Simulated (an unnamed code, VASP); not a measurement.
# One calculation of AlN, two programs

```
Al N
1.0
     0.00000    2.03906    2.00380
     2.03906    0.00000    2.00380
     2.03906    2.03906    0.00000
Al N
1 1
Direct
  0.00000 0.00000 0.00000
  0.50000 0.50000 0.50000
```

Change from the starting cell: epitaxial_xy strain +1.0%.

Alike in both runs: task single point; functional HSE06; k mesh 8 × 8 × 8; no spin polarisation.

|  | VASP | unnamed code |
| --- | --- | --- |
| version | VASP 6.6.1 | unnamed code |
| potentials or method | VASP PAW PBE potentials, release 64 (Al, N) | plane waves, PAW |
| plane-wave cutoff (eV) | 520 | 420 |
| occupations | gaussian, width 0.01 eV | fixed |
| valence electrons in the cell | 8 | 8 |

|  | VASP | unnamed code | unnamed code less VASP |
| --- | --- | --- | --- |
| gap on the k mesh at the Fermi level (eV) | 5.72 | 5.79 | +0.070 |
| pressure (GPa) | -4.6 | -4.7 | -0.09 |
| traceless stress, the component that is largest in VASP (GPa) | 3.14 | 3.17 | +0.029 |

The unnamed code's warnings: stress exchange threshold loose, stress scf threshold loose.

Time and hardware:

- unnamed code: 18 s of wall time on 1 NVIDIA H100 GPU, with 2 threads of an AMD EPYC 7R13 (Zen 3).

Each run was timed once on a host shared with other jobs, which can slow it. A run may also have computed things that aren't shown. The unnamed code was a development build. These times show the scale of the cost.
